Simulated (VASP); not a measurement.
# InGaP2 (P-4m2) in VASP: further runs, part 2 of 2

VASP 6.6.1.

## (3) Single point, r2SCAN

This run uses another cell than the first one, of 22.90 Å³/atom, 1.140 times its volume.

The input, POSCAR:

```
InGaP2
1.0
    4.0043304188      0.0000000000      0.0000000000
    0.0000000000      4.0043304188      0.0000000000
    0.0000000000      0.0000000000      5.7125961601
Ga P In
1 2 1
Direct
    0.0000000000      0.0000000000      0.0000000000
    0.0000000000      0.5000000000      0.2286480619
    0.5000000000      0.0000000000      0.7713519381
    0.5000000000      0.5000000000      0.5000000000
```

The input, INCAR.step1:

```
SYSTEM = InGaP2
PREC = Accurate
ENCUT = 520
ISMEAR = -1
SIGMA = 0.02
LREAL = .False.
LASPH = .True.
NELM = 100
NBANDS = 26
GGA = PE
ALGO = Normal
EDIFF = 1E-4
LWAVE = .True.
LCHARG = .False.
```

The input, INCAR.step2:

```
SYSTEM = InGaP2
PREC = Accurate
ENCUT = 520
EDIFF = 1E-6
ISMEAR = -1
SIGMA = 0.02
LREAL = .False.
LASPH = .True.
NELM = 100
ALGO = Normal
ISIF = 2
LWAVE = .False.
LCHARG = .False.
METAGGA = R2SCAN
LMIXTAU = .True.
NBANDS = 26
ISTART = 1
```

The input, KPOINTS:

```
Automatic mesh
0
Gamma
  6 6 4
  0 0 0
```

Potentials or basis: VASP PAW PBE potentials, release 64 (Ga_d, P, In_d).

On the command line:

```bash
> cat potpaw_PBE.64/Ga_d/POTCAR potpaw_PBE.64/P/POTCAR potpaw_PBE.64/In_d/POTCAR > POTCAR
> cp INCAR.step1 INCAR
> mpirun -np 1 vasp_std > vasp.out
> cp INCAR.step2 INCAR
> mpirun -np 1 vasp_std > vasp.out
```

OUTCAR:

```text
SYSTEM = InGaP2
   PREC = Accurate
   ENCUT = 520
   EDIFF = 1E-6
   ISMEAR = -1
   LREAL = .False.
   LASPH = .True.
   NELM = 100
   ISIF = 2
   METAGGA = R2SCAN
   ISTART = 1

 ion  position               nearest neighbor table
   1  0.000  0.000  0.000-   2 2.39   3 2.39   2 2.39   3 2.39
   2  0.000  0.500  0.229-   1 2.39   1 2.39   4 2.53   4 2.53
   3  0.500  0.000  0.771-   1 2.39   1 2.39   4 2.53   4 2.53
   4  0.500  0.500  0.500-   2 2.53   3 2.53   3 2.53   2 2.53

  LATTYP: Found a simple tetragonal cell.
 ALAT       =     4.0043304188
 C/A-ratio  =     1.4266045912

  Lattice vectors:

 A1 = (   4.0043304188,   0.0000000000,   0.0000000000)
 A2 = (   0.0000000000,   4.0043304188,   0.0000000000)
 A3 = (   0.0000000000,   0.0000000000,   5.7125961601)

Analysis of symmetry for initial positions (statically):
=====================================================================
 Subroutine PRICEL returns:
 Original cell was already a primitive cell.

 Routine SETGRP: Setting up the symmetry group for a
 simple tetragonal supercell.

 Subroutine GETGRP returns: Found  8 space group operations
 (whereof  8 operations were pure point group operations)
 out of a pool of 16 trial point group operations.

The static configuration has the point symmetry D_2d.

Analysis of symmetry for dynamics (positions and initial velocities):
=====================================================================
 Subroutine PRICEL returns:
 Original cell was already a primitive cell.

 Routine SETGRP: Setting up the symmetry group for a
 simple tetragonal supercell.

 Subroutine GETGRP returns: Found  8 space group operations
 (whereof  8 operations were pure point group operations)
[... 119 lines left out ...]
   EMIN   =  10.00;   EMAX   =-10.00  energy-range for DOS
   EFERMI =   0.00;   METHOD = LEGACY
   ISMEAR =    -1;   SIGMA  =   0.02  broadening in eV -4-tet -1-fermi 0-gaus
   EFERMI_NEDOS =   21; number of points for ismear=-14 and -15
   IALGO  =     38    algorithm
   IMIX   =      4    mixing-type and parameters
     AMIX     =   0.40;   BMIX     =  1.00
     AMIX_MAG =   1.60;   BMIX_MAG =  1.00
  volume/ion in A,a.u.               =      22.90       154.54
  Fermi-wavevector in a.u.,A,eV,Ry     =   1.199162  2.266088 19.565037  1.437990
  Thomas-Fermi vector in A             =   2.335032
   LORBIT       =      0    0 simple, 1 ext, 2 COOP (PROOUT), +10 PAW based schemes
   METAGGA = R2SCAN    functional components
   LHFCALC =     F    Hartree Fock is set to
   AEXX    =    0.0000 exact exchange contribution
   IVDW    =     0    specifies the selected vdW correction
   LEPSILON=     F    determine dielectric tensor
   LRPA    =     F    only Hartree local field effects (RPA)
 non-spin polarized calculation
  energy-cutoff  :      520.00
  volume of cell :       91.60
 maximum number of plane-waves:      2494
 NGX is ok and might be reduce to    30
   NGX = 15   NGY = 15   NGZ = 21

 number of electron      36.0000000 magnetization

 Free energy of the ion-electron system (eV)
  ---------------------------------------------------
  ext. energy  EPLUGINS =         0.00000000
  ---------------------------------------------------
  free energy    TOTEN  =       -53.64008699 eV

  energy without entropy =      -53.64008699  energy(sigma->0) =      -53.64008699

 E-fermi :   5.2167     XC(G=0): -10.1494

 val. band max:        4.7438342136   @ k =   0.0000   0.0000   0.0000
 cond. band min:       6.0954721741   @ k =   0.0000   0.0000   0.0000
 fundamental gap:      1.3516379605
 Fermi energy:         5.2167127898

 k-point     1 :       0.0000    0.0000    0.0000
  band No.  band energies     occupation
      1     -10.4127      2.00000
      2     -10.3239      2.00000
      3     -10.3239      2.00000
      4     -10.2744      2.00000
      5     -10.2263      2.00000
      6     -10.0399      2.00000
[... 685 lines left out ...]
     25      12.6767      0.00000
     26      13.0057      0.00000

 [... further k-points ...]

------------------------ aborting loop because EDIFF is reached ----------------------------------------

  FORCE on cell =-STRESS in cart. coord.  units (eV):
  Direction    XX          YY          ZZ          XY          YZ          ZX
  --------------------------------------------------------------------------------------
  -------------------------------------------------------------------------------------
  Total       -0.0654141     -0.0654141     -0.0690173      0.0000000      0.0000000      0.0000000
  in kB       -1.1441650     -1.1441650     -1.2071887      0.0000000      0.0000000      0.0000000
  external PRESSURE =      -1.1651729 kB  Pullay stress =       0.0000000 kB

 VOLUME and BASIS-vectors are now :
 -----------------------------------------------------------------------------
  energy-cutoff  :      520.00
  volume of cell :       91.60
      direct lattice vectors                 reciprocal lattice vectors
     4.004330419  0.000000000  0.000000000     0.249729642  0.000000000  0.000000000
     0.000000000  4.004330419  0.000000000     0.000000000  0.249729642  0.000000000
     0.000000000  0.000000000  5.712596160     0.000000000  0.000000000  0.175051758

 POSITION                                       TOTAL-FORCE (eV/Angst)
 -----------------------------------------------------------------------------------
      0.00000      0.00000      0.00000        -0.000000      0.000000      0.000000
      0.00000      2.00217      1.30617        -0.000000      0.000000      0.010426
      2.00217      0.00000      4.40642        -0.000000      0.000000     -0.010426
      2.00217      2.00217      2.85630         0.000000      0.000000      0.000000
 -----------------------------------------------------------------------------------
    total drift:                                0.000000      0.000000      0.000000

  FREE ENERGIE OF THE ION-ELECTRON SYSTEM (eV)
  ---------------------------------------------------
  free  energy   TOTEN  =       -53.6400869873 eV

  energy  without entropy=      -53.6400869873  energy(sigma->0) =      -53.64008699
```

OUTCAR.step1:

```text
SYSTEM = InGaP2
   PREC = Accurate
   ENCUT = 520
   ISMEAR = -1
   LREAL = .False.
   LASPH = .True.
[... 925 lines left out ...]
      0.00000      2.00217      1.30617        -0.000000      0.000000      0.014213
      2.00217      0.00000      4.40642        -0.000000      0.000000     -0.014213
      2.00217      2.00217      2.85630         0.000000     -0.000000      0.000000
 -----------------------------------------------------------------------------------
    total drift:                                0.000000      0.000000      0.000000

  FREE ENERGIE OF THE ION-ELECTRON SYSTEM (eV)
  ---------------------------------------------------
  free  energy   TOTEN  =       -17.4096305404 eV

  energy  without entropy=      -17.4096305403  energy(sigma->0) =      -17.40963054
```

OSZICAR.step1:

```text
N       E                     dE             d eps       ncg     rms          rms(c)
DAV:   1     0.267978096017E+03    0.26798E+03   -0.17167E+04  1626   0.183E+03
DAV:   2     0.138516189065E+02   -0.25413E+03   -0.24549E+03  1620   0.416E+02
DAV:   3    -0.168923590048E+02   -0.30744E+02   -0.30365E+02  1934   0.135E+02
DAV:   4    -0.180628090751E+02   -0.11705E+01   -0.11670E+01  1872   0.268E+01
DAV:   5    -0.181064694360E+02   -0.43660E-01   -0.43643E-01  2316   0.506E+00    0.725E+00
DAV:   6    -0.174557377141E+02    0.65073E+00   -0.11525E+00  2198   0.145E+01    0.431E+00
DAV:   7    -0.174101328422E+02    0.45605E-01   -0.50628E-01  2436   0.412E+00    0.164E+00
DAV:   8    -0.174090983635E+02    0.10345E-02   -0.64662E-02  2142   0.291E+00    0.570E-01
DAV:   9    -0.174094493738E+02   -0.35101E-03   -0.10713E-02  2236   0.169E+00    0.210E-01
DAV:  10    -0.174094770641E+02   -0.27690E-04   -0.14093E-03  2104   0.431E-01    0.122E-01
DAV:  11    -0.174096344331E+02   -0.15737E-03   -0.56456E-04  1474   0.185E-01    0.105E-01
DAV:  12    -0.174096305404E+02    0.38927E-05   -0.76823E-05  1124   0.868E-02
   1 F= -.17409631E+02 E0= -.17409631E+02  d E =-.241771E-10
```

Wall time 5 min (1 thread of AMD EPYC 7R43 (Zen 3), shared host); peak memory 0.2 GiB.

Results:

```
Free energy            : -53.6401 eV
Pressure               : -0.1 GPa
Largest force          : 0.010 eV/Å
Band gap on the k mesh : 1.35 eV, direct
```

Forces in eV/Å, atoms in the order of the input:
```
Ga   0.000  0.000  0.000
P    0.000  0.000  0.010
P    0.000  0.000 -0.010
In   0.000  0.000  0.000
```

Levels at points of the mesh, in eV from the valence-band top:
```tsv
k point	band 16	band 17	band 18	band 19	band 20	band 21
(0.00, 0.00, 0.00)	-0.19	0.00	0.00	1.35	2.00	2.40
(0.50, 0.00, 0.00)	-3.07	-1.54	-0.85	2.77	4.01	5.29
(0.50, 0.50, 0.00)	-2.62	-2.62	-2.41	1.91	1.91	2.10
(0.00, 0.00, 0.50)	-2.01	-1.24	-1.24	2.40	2.44	3.67
(0.50, 0.00, 0.50)	-1.15	-1.12	-0.74	1.51	2.08	4.66
(0.50, 0.50, 0.50)	-3.33	-3.26	-3.26	4.74	4.74	4.82
```

Caveat: the PAW data sets were made with another functional, which shifts forces and pressure a little; spin-orbit coupling is left out, which moves the levels of the heavy elements. r2SCAN opens gaps a little over a GGA but as a rule still falls short of measured ones.

## (4) Single point, PBE

This run uses another cell than the first one, of 22.90 Å³/atom, 1.140 times its volume.

The input, INCAR:

```
SYSTEM = InGaP2
  PREC = Accurate
  ENCUT = 520
  EDIFF = 1E-6
  ISMEAR = -1
  SIGMA = 0.02
  LREAL = .FALSE.
  LASPH = .TRUE.
  NELM = 60
  ALGO = Normal
  ISIF = 2
  LWAVE = .FALSE.
  LCHARG = .FALSE.
  GGA = PE
  NBANDS = 26
```

The input, KPOINTS:

```
Automatic mesh
0
G
  6 6 4
  0 0 0
```

POSCAR is that of step 3.

On the command line:

```bash
> cat potpaw_PBE.64/Ga_d/POTCAR potpaw_PBE.64/P/POTCAR potpaw_PBE.64/In_d/POTCAR > POTCAR
> mpirun -np 1 vasp_std > vasp.out
```

Run time: 58 s. Hardware: 1 thread of Intel Xeon 6975P-C, shared host; peak memory 0.23 GiB.

The run converged. Its results:

* Free energy: -17.4096 eV
* Pressure: 2.0 GPa
* Largest force: 0.014 eV/Å
* Band gap on the k mesh: 0.92 eV, direct

Forces in eV/Å, atoms in the order of the input:
```
Ga   0.000  0.000  0.000
P    0.000  0.000  0.014
P    0.000  0.000 -0.014
In   0.000  0.000  0.000
```

Levels at points of the mesh, in eV from the valence-band top:
```csv
k point,band 15,band 16,band 17,band 18,band 19,band 20,band 21,band 22
"(0.00, 0.00, 0.00)",-2.56,-0.19,0.00,0.00,0.92,1.76,2.08,3.97
"(0.50, 0.00, 0.00)",-3.26,-2.98,-1.47,-0.82,2.44,3.60,4.89,5.23
"(0.50, 0.50, 0.00)",-2.69,-2.51,-2.51,-2.31,1.67,1.67,1.80,2.19
"(0.00, 0.00, 0.50)",-1.93,-1.93,-1.19,-1.19,2.11,2.18,3.30,3.69
"(0.50, 0.00, 0.50)",-1.44,-1.11,-1.07,-0.72,1.19,1.69,4.33,4.71
"(0.50, 0.50, 0.50)",-3.31,-3.20,-3.15,-3.15,4.41,4.43,4.43,4.52
```

Caveat: spin-orbit coupling is left out, which moves the levels of the heavy elements. Expect the measured gap to be larger: semilocal functionals such as PBE lack the derivative discontinuity.

## (5) The runs side by side

```csv
task,level,cell,cutoff (eV),gap on the mesh (eV),pressure (GPa),largest force (eV/Å)
relaxation of cell and atoms,PBE,"relaxed from a = 3.845, b = 3.845, c = 5.437 Å, 4 atoms",600,0.76,0.0,-
single point,r2SCAN,"a = 4.004, b = 4.004, c = 5.713 Å, 4 atoms",520,1.35,-0.1,0.01
single point,PBE,"a = 4.004, b = 4.004, c = 5.713 Å, 4 atoms",520,0.92,2.0,0.01
```

Alike in all rows: potentials or basis VASP PAW PBE potentials, release 64 (Ga_d, P, In_d); no spin polarisation; k mesh 6 × 6 × 4; smearing fermi-dirac 0.02 eV.

Caveats: spin-orbit coupling is left out, which moves the levels of the heavy elements; the volume moved by over 15 % at a fixed basis, so the end points are rough (some runs); the PAW data sets were made with another functional, which shifts forces and pressure a little (some runs).

Absolute energies hang on the potentials; compare differences alone.
